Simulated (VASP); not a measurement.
# GaP (P6_3/mmc) in VASP: single point with HSE06

Aim: the single point of GaP with HSE06.

Program: VASP 6.6.1. These are calculated values, not measurements. Logs are shortened: lines on timing, memory, paths and dates and some standing lists are left out, and cuts for length are marked.

## (1) The cell of the first run

It takes space group P6_3/mmc (No. 194, hexagonal). The conventional cell has a = 3.993 Å, b = 3.993 Å, c = 5.929 Å, α = 90.00°, β = 90.00°, γ = 120.00°. Within 3.0 Å of Ga (site symmetry -6m2) lie 5 P at 2.31 to 2.96 Å. P (site symmetry -6m2) has 5 Ga at 2.31 to 2.96 Å within 3.0 Å.

## (2) Single point, HSE06

POSCAR

```
GaP
1.0
    3.9933436476      0.0000000000      0.0000000000
   -1.9966718238      3.4583370449      0.0000000000
    0.0000000000      0.0000000000      5.9289527048
Ga P
2 2
Direct
    0.3333333333      0.6666666667      0.2500000000
    0.6666666667      0.3333333333      0.7500000000
    0.6666666667      0.3333333333      0.2500000000
    0.3333333333      0.6666666667      0.7500000000
```

INCAR.step1

```
PREC = Accurate ; ENCUT = 460
EDIFF = 1E-5 ; ISMEAR = -1
SIGMA = 0.02 ; LREAL = False
LASPH = True ; NELM = 120
ALGO = Normal ; ISIF = 2
LWAVE = True ; LCHARG = False
GGA = PE ; NBANDS = 26
GGA_COMPAT = False ; KPAR = 8
```

INCAR.step2

```
PREC = Accurate ; ENCUT = 460
EDIFF = 1E-6 ; ISMEAR = -1
SIGMA = 0.02 ; LREAL = False
LASPH = True ; NELM = 120
ALGO = Normal ; ISIF = 2
LWAVE = False ; LCHARG = False
GGA = PE ; LHFCALC = True
HFSCREEN = 0.2079 ; PRECFOCK = Normal
ISTART = 1 ; NBANDS = 26
GGA_COMPAT = False ; KPAR = 8
```

KPOINTS

```
Automatic mesh
0
Gamma
  6 6 2
```

Potentials or basis: VASP PAW PBE potentials, release 64 (Ga_d, P).

Command:

```console
> cat potpaw_PBE.64/Ga_d/POTCAR potpaw_PBE.64/P/POTCAR > POTCAR
> cp INCAR.step1 INCAR
> mpirun -np 8 vasp_std > vasp.out
> cp INCAR.step2 INCAR
> mpirun -np 8 vasp_std > vasp.out
```

OUTCAR:

```text
PREC = Accurate
   ENCUT = 460
   EDIFF = 1E-6
   ISMEAR = -1
   LREAL = False
   LASPH = True
   NELM = 120
   ISIF = 2
   GGA = PE
   LHFCALC = True
   HFSCREEN = 0.2079
   PRECFOCK = Normal
   ISTART = 1

 ion  position               nearest neighbor table
   1  0.333  0.667  0.250-   3 2.31   3 2.31   3 2.31
   2  0.667  0.333  0.750-   4 2.31   4 2.31   4 2.31
   3  0.667  0.333  0.250-   1 2.31   1 2.31   1 2.31
   4  0.333  0.667  0.750-   2 2.31   2 2.31   2 2.31

  LATTYP: Found a hexagonal cell.
 ALAT       =     3.9933436476
 C/A-ratio  =     1.4847088626

  Lattice vectors:

 A1 = (   3.9933436476,   0.0000000000,   0.0000000000)
 A2 = (  -1.9966718238,   3.4583370449,   0.0000000000)
 A3 = (   0.0000000000,   0.0000000000,   5.9289527048)

Analysis of symmetry for initial positions (statically):
=====================================================================
 Subroutine PRICEL returns:
 Original cell was already a primitive cell.

 Routine SETGRP: Setting up the symmetry group for a
 hexagonal supercell.

 Subroutine GETGRP returns: Found 24 space group operations
 (whereof 12 operations were pure point group operations)
 out of a pool of 24 trial point group operations.

The static configuration has the point symmetry D_3d.
 The point group associated with its full space group is D_6h.

Analysis of symmetry for dynamics (positions and initial velocities):
=====================================================================
 Subroutine PRICEL returns:
 Original cell was already a primitive cell.

 Routine SETGRP: Setting up the symmetry group for a
 hexagonal supercell.

 Subroutine GETGRP returns: Found 24 space group operations
 (whereof 12 operations were pure point group operations)
 out of a pool of 24 trial point group operations.

The dynamic configuration has the point symmetry D_3d.
 The point group associated with its full space group is D_6h.

 Subroutine INISYM returns: Found 24 space group operations
 (whereof 12 operations are pure point group operations),
 and found     1 'primitive' translations

----------------------------------------------------------------------------------------

                                     Primitive cell

  volume of cell :      81.8808

  direct lattice vectors                    reciprocal lattice vectors
     3.993343648  0.000000000  0.000000000     0.250416715  0.144578158  0.000000000
    -1.996671824  3.458337045  0.000000000     0.000000000  0.289156316  0.000000000
     0.000000000  0.000000000  5.928952705     0.000000000  0.000000000  0.168663852

  length of vectors
     3.993343648  3.993343648  5.928952705     0.289156316  0.289156316  0.168663852

  position of ions in fractional coordinates (direct lattice)
     0.333333333  0.666666667  0.250000000
     0.666666667  0.333333333  0.750000000
     0.666666667  0.333333333  0.250000000
     0.333333333  0.666666667  0.750000000

  ion indices of the primitive-cell ions
   primitive index   ion index
                 1           1
                 2           2
                 3           3
                 4           4

----------------------------------------------------------------------------------------

 KPOINTS: Automatic mesh

Automatic generation of k-mesh.
 Grid dimensions read from file:
 generate k-points for:    6    6    2

 Generating k-lattice:

  Cartesian coordinates                     Fractional coordinates (reciprocal lattice)
     0.041736119  0.024096360  0.000000000     0.166666667  0.000000000  0.000000000
     0.000000000  0.048192719  0.000000000     0.000000000  0.166666667  0.000000000
     0.000000000  0.000000000  0.084331926     0.000000000  0.000000000  0.500000000

  Length of vectors
     0.048192719  0.048192719  0.084331926

  Shift w.r.t. Gamma in fractional coordinates (k-lattice)
     0.000000000  0.000000000  0.000000000

 Subroutine IBZKPT returns following result:
 ===========================================

 Found     14 irreducible k-points:

 Following reciprocal coordinates:
            Coordinates               Weight
  0.000000  0.000000  0.000000      1.000000
  0.166667  0.000000  0.000000      6.000000
  0.333333 -0.000000  0.000000      6.000000
  0.500000  0.000000  0.000000      3.000000
  0.166667  0.166667  0.000000      6.000000
  0.333333  0.166667  0.000000     12.000000
  0.333333  0.333333  0.000000      2.000000
  0.000000  0.000000  0.500000      1.000000
  0.166667  0.000000  0.500000      6.000000
  0.333333 -0.000000  0.500000      6.000000
  0.500000  0.000000  0.500000      3.000000
  0.166667  0.166667  0.500000      6.000000
  0.333333  0.166667  0.500000     12.000000
  0.333333  0.333333  0.500000      2.000000
   k-points           NKPTS =     14   k-points in BZ     NKDIM =     72   number of bands    NBANDS=     26
   number of dos      NEDOS =    301   number of ions     NIONS =      4
   total plane-waves  NPLWV =  32928
   dimension x,y,z NGX =    28 NGY =   28 NGZ =   42
   dimension x,y,z NGXF=    56 NGYF=   56 NGZF=   84
   ions per type =               2   2
   NGX,Y,Z   is equivalent  to a cutoff of  11.66, 11.66, 11.78 a.u.
   NGXF,Y,Z  is equivalent  to a cutoff of  23.31, 23.31, 23.55 a.u.
 SYSTEM =  unknown system
   PREC   = accura    normal or accurate (medium, high low for compatibility)
   ISTART =      1    job   : 0-new  1-cont  2-samecut
   ICHARG =      0    charge: 1-file 2-atom 10-const
   ISPIN  =      1    spin polarized calculation?
   LNONCOLLINEAR =      F non collinear calculations
   LSORBIT =      F    spin-orbit coupling
   LASPH  =      T    aspherical Exc in radial PAW
   ENCUT  =  460.0 eV  33.81 Ry    5.81 a.u.   6.98  6.98 10.37*2*pi/ulx,y,z
   NELM   =    120;   NELMIN=  2; NELMDL=  0     # of ELM steps
   EDIFF  = 0.1E-05   stopping-criterion for ELM
   LREAL  =      F    real-space projection
   EDIFFG = 0.1E-04   stopping-criterion for IOM
   NSW    =      0    number of steps for IOM
   IBRION =     -1    ionic relax: 0-MD 1-quasi-New 2-CG
   NFREE  =      0    steps in history (QN), initial steepest desc. (CG)
   ISIF   =      2    stress and relaxation
   ISYM   =      3    0-nonsym 1-usesym 2-fastsym
   POTIM  = 0.5000    time-step for ionic-motion
   TEBEG  =    0.0;   TEEND  =   0.0 temperature during run
   PSTRESS=    0.0 pullay stress
   NELECT =      36.0000    total number of electrons
   NUPDOWN=      -1.0000    fix difference up-down
   EMIN   =  10.00;   EMAX   =-10.00  energy-range for DOS
   EFERMI =   0.00;   METHOD = LEGACY
   ISMEAR =    -1;   SIGMA  =   0.02  broadening in eV -4-tet -1-fermi 0-gaus
   EFERMI_NEDOS =   21; number of points for ismear=-14 and -15
   IALGO  =     38    algorithm
   IMIX   =      1    mixing-type and parameters
     AMIX     =   0.40;   BMIX     =  1.00
     AMIX_MAG =   1.60;   BMIX_MAG =  1.00
  volume/ion in A,a.u.               =      20.47       138.14
  Fermi-wavevector in a.u.,A,eV,Ry     =   1.244844  2.352414 21.084093  1.549637
  Thomas-Fermi vector in A             =   2.379093
   LORBIT       =      0    0 simple, 1 ext, 2 COOP (PROOUT), +10 PAW based schemes
   GGA     = PE    functional components
   LHFCALC =     T    Hartree Fock is set to
   PRECFOCK=normal    Normal, Fast or Accurate (Low or Medium for compatibility)
   ENCUT4O =  -1.0   cutoff for four orbital integrals eV
   NKREDX  =     1    reduce k-point grid by
   NKREDY  =     1    reduce k-point grid by
   NKREDZ  =     1    reduce k-point grid by
   AEXX    =    0.2500 exact exchange contribution
   HFSCREEN=    0.2079 screening length (either q_TF or 0.3 A-1)
   HFSCREENC=   0.2079 screening length for correlation (either q_TF or 0.3 A-1)
   ENCUTFOCK=  -1.0 apply spherical cutoff to Coloumb kernel
   IVDW    =     0    specifies the selected vdW correction
   LEPSILON=     F    determine dielectric tensor
   LRPA    =     F    only Hartree local field effects (RPA)
 non-spin polarized calculation
  energy-cutoff  :      460.00
  volume of cell :       81.88
 maximum number of plane-waves:      1854
 NGX is ok and might be reduce to    28

 number of electron      35.9999997 magnetization

 Free energy of the ion-electron system (eV)
  ---------------------------------------------------
  ext. energy  EPLUGINS =         0.00000000
  ---------------------------------------------------
  free energy    TOTEN  =       -19.95574572 eV

  energy without entropy =      -19.95391996  energy(sigma->0) =      -19.95483284

 E-fermi :   5.1802     XC(G=0):  -8.1412

 val. band max:        5.1345235183   @ k =   0.1667   0.0000   0.0000
 cond. band min:       5.2098513972   @ k =   0.5000   0.0000   0.0000
 fundamental gap:      0.0753278788
 Fermi energy:         5.1801938604

 k-point     1 :       0.0000    0.0000    0.0000
  band No.  band energies     occupation
      1     -13.3660      2.00000
      2     -13.2862      2.00000
      3     -13.2239      2.00000
      4     -13.2239      2.00000
      5     -13.2234      2.00000
      6     -13.2234      2.00000
[... 18 lines left out ...]
     25      11.1741      0.00000
     26      12.6113      0.00000

 k-point     2 :       0.1667    0.0000    0.0000
  band No.  band energies     occupation
      1     -13.3561      2.00000
      2     -13.2770      2.00000
      3     -13.2338      2.00000
      4     -13.2224      2.00000
      5     -13.2141      2.00000
      6     -13.2118      2.00000
[... 18 lines left out ...]
     25      11.1955      0.00000
     26      12.4034      0.00000

 k-point     3 :       0.3333   -0.0000    0.0000
  band No.  band energies     occupation
      1     -13.3394      2.00000
      2     -13.2648      2.00000
      3     -13.2510      2.00000
      4     -13.2159      2.00000
      5     -13.1999      2.00000
      6     -13.1974      2.00000
[... 282 lines left out ...]
 k-point    13 :       0.3333    0.1667    0.5000
  band No.  band energies     occupation
      1     -13.2877      2.00000
      2     -13.2877      2.00000
      3     -13.2412      2.00000
      4     -13.2412      2.00000
      5     -13.1911      2.00000
      6     -13.1911      2.00000
[... 18 lines left out ...]
     25      12.7637      0.00000
     26      12.7637      0.00000

 k-point    14 :       0.3333    0.3333    0.5000
  band No.  band energies     occupation
      1     -13.2631      2.00000
      2     -13.2631      2.00000
      3     -13.2594      2.00000
      4     -13.2594      2.00000
      5     -13.1877      2.00000
      6     -13.1877      2.00000
[... 18 lines left out ...]
     25      12.1344      0.00000
     26      12.1344      0.00000

------------------------ aborting loop because EDIFF is reached ----------------------------------------

  FORCE on cell =-STRESS in cart. coord.  units (eV):
  Direction    XX          YY          ZZ          XY          YZ          ZX
  --------------------------------------------------------------------------------------
  -------------------------------------------------------------------------------------
  Total       -0.4603040     -0.4603040      1.0153433      0.0000000      0.0000000     -0.0000000
  in kB       -9.0068581     -9.0068581     19.8674223      0.0000000      0.0000000     -0.0000000
  external PRESSURE =       0.6179020 kB  Pullay stress =       0.0000000 kB

 VOLUME and BASIS-vectors are now :
 -----------------------------------------------------------------------------
  energy-cutoff  :      460.00
  volume of cell :       81.88
      direct lattice vectors                 reciprocal lattice vectors
     3.993343648  0.000000000  0.000000000     0.250416715  0.144578158  0.000000000
    -1.996671824  3.458337045  0.000000000     0.000000000  0.289156316  0.000000000
     0.000000000  0.000000000  5.928952705     0.000000000  0.000000000  0.168663852

 POSITION                                       TOTAL-FORCE (eV/Angst)
 -----------------------------------------------------------------------------------
     -0.00000      2.30556      1.48224         0.000000     -0.000000     -0.000000
      1.99667      1.15278      4.44671        -0.000000      0.000000     -0.000000
      1.99667      1.15278      1.48224        -0.000000      0.000000      0.000000
     -0.00000      2.30556      4.44671         0.000000     -0.000000      0.000000
 -----------------------------------------------------------------------------------
    total drift:                               -0.000001      0.000000      0.000001

  FREE ENERGIE OF THE ION-ELECTRON SYSTEM (eV)
  ---------------------------------------------------
  free  energy   TOTEN  =       -19.9557457198 eV

  energy  without entropy=      -19.9539199587  energy(sigma->0) =      -19.95483284
```

Run time: 20 min. Hardware: 8 MPI ranks of Intel Xeon Platinum 8375C at 2.90GHz (Ice Lake), shared host; peak memory 0.31 GiB.

Results:

* Free energy: -19.9557 eV
* Pressure: 0.1 GPa
* Band gap on the k mesh: 0.08 eV (least direct gap 0.55 eV)

Stress tensor (GPa, compression positive):
```
-0.90  0.00  0.00
 0.00 -0.90  0.00
 0.00  0.00  1.99
```

Caveat: the k points lie up to 0.53 Å⁻¹ apart; the PAW data sets were made with another functional, which shifts forces and pressure a little. A k mesh can miss the band edges.
